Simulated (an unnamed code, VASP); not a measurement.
## ScAl3 in VASP and in the unnamed code

INCAR

```
  PREC = Accurate
  ENCUT = 520
  EDIFF = 1E-7
  ISMEAR = 0
  SIGMA = 0.15
  LREAL = False
  LASPH = True
  NELM = 100
  ALGO = Fast
  ISIF = 2
  LWAVE = False
  LCHARG = True
  GGA = PS
  LELF = True
  LVHAR = True
  NBANDS = 18
```

File KPOINTS:

```
regular mesh
0
Gamma
  14 14 14
```

POSCAR

```
ScAl3
1.0
    4.0736621426     -0.0973229863     -0.0973229863
   -0.0973229863      4.0736621426     -0.0973229863
   -0.0973229863     -0.0973229863      4.0736621426
Sc Al
1 3
Direct
    0.0000000000      0.0000000000      0.0000000000
    0.5000000000      0.0000000000      0.5000000000
    0.0000000000      0.5000000000      0.5000000000
    0.5000000000      0.5000000000      0.0000000000
```

Input for the unnamed code:

```yaml
crystal:
  lattice:
    - [4.0736621426, -0.0973229863, -0.0973229863]
    - [-0.0973229863, 4.0736621426, -0.0973229863]
    - [-0.0973229863, -0.0973229863, 4.0736621426]
  atoms:
    - { symbol: Sc, position: [0.0, 0.0, 0.0] }
    - { symbol: Al, position: [0.5, 0.0, 0.5] }
    - { symbol: Al, position: [0.0, 0.5, 0.5] }
    - { symbol: Al, position: [0.5, 0.5, 0.0] }
basis:
  ecutwfc: 420
kpoints:
  mp_grid: { grid: [14, 14, 14] }
hamiltonian:
  xc: pbesol
scf:
  occupations: { method: gaussian, width: 0.15 }
output:
  forces: true
  stress: true
  eigenvalues: true
```

Alike in both runs: task single point; functional PBEsol; k mesh 14 × 14 × 14; occupations gaussian, width 0.15 eV; no spin polarisation.

```csv
,VASP,unnamed code
version,VASP 6.6.1,unnamed code
potentials or method,"VASP PAW PBE potentials, release 64 (Sc_sv, Al)","scalar-relativistic, plane waves, PAW"
plane-wave cutoff (eV),520,420
valence electrons in the cell,20,20
```

```tsv
	VASP	unnamed code	unnamed code less VASP
gap on the k mesh at the Fermi level (eV)	none	none	-
pressure (GPa)	0.9	0.7	-0.13
traceless stress, the component that is largest in VASP (GPa)	3.70	3.69	-0.014
```

VASP's potentials were made for PBE, not for PBEsol. A gap of «none» marks a metal or a gap that the smearing closes.

How long it took:

|  | VASP | unnamed code |
| --- | --- | --- |
| wall time | not given | 12 s |
| run on | 1 core | 1 thread |
| processor | Intel Xeon Platinum 8375C (Ice Lake) | Arm Neoverse V2 |
| launch command | `mpirun -np 1 vasp_std > vasp.out` | `dft run input.yaml --threads 1 --pin off --max-ram 2560MiB --backend cpu --events-out ev --progress --plain --runs-dir out` |

Each time is that of a single run on a host shared with other jobs, which can slow it. A time includes anything else that the run computed. The unnamed code was a development build.
